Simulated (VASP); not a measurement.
## NbTe2: single point with PBE+D3(BJ)+U

System: NbTe2, a slab with vacuum.

```
Nb Te
1.0
     3.63003    0.00000    0.00000
    -1.81501    3.14369    0.00000
     0.00000    0.00000   24.92852
Nb Te
1 2
Direct
  0.00000 0.00000 0.25501
  0.33333 0.66667 0.32951
  0.33333 0.66667 0.18052
```

```yaml
Program: VASP 6.6.1
Task: single point
Functional: PBE
Dispersion: D3(BJ)
Potentials_or_basis: VASP PAW PBE potentials, release 64 (Nb_sv, Te)
Cutoff: 400 eV
k_mesh: 9 × 9 × 1
Occupations: methfessel-paxton, width 0.1 eV
Spin: no spin polarisation
Hubbard_terms: Nb d U = 4.0 eV
```

The largest force is 0.233 eV/Å. The band gap on the k mesh is zero (an odd number of electrons rules out a gap without spin polarisation) and the dispersion energy per atom is -0.389 eV.

Forces in eV/Å, atoms in the order of the input:
```
Nb   0.000  0.000  0.000
Te   0.000  0.000  0.233
Te   0.000  0.000 -0.233
```

Levels at points of the mesh, in eV from the Fermi level:
```tsv
k point	band 8	band 9	band 10	band 11	band 12	band 13	band 14	band 15	band 16	band 17
(0.00, 0.00, 0.00)	-1.73	-1.23	-1.23	-0.44	-0.44	0.21	2.99	2.99	3.29	3.29
```

Eigenvalues of the final occupation matrices:
```csv
site,spin,trace,eigenvalues
site 1 d,1,1.08,0.17 0.20 0.20 0.26 0.26
site 1 d,2,1.08,0.17 0.20 0.20 0.26 0.26
```

It took 120 s on 1 thread of Intel(R) Xeon(R) Processor (Emerald Rapids), on a shared host, peak memory 0.31 GiB.

Caveat: spin-orbit coupling is left out, which moves the levels of the heavy elements; an odd number of electrons without spin polarisation forces a metal; a magnetic or distorted state may lie lower; U without spin polarisation on a metal has little footing; the U is typed as a test and isn't derived for this compound.
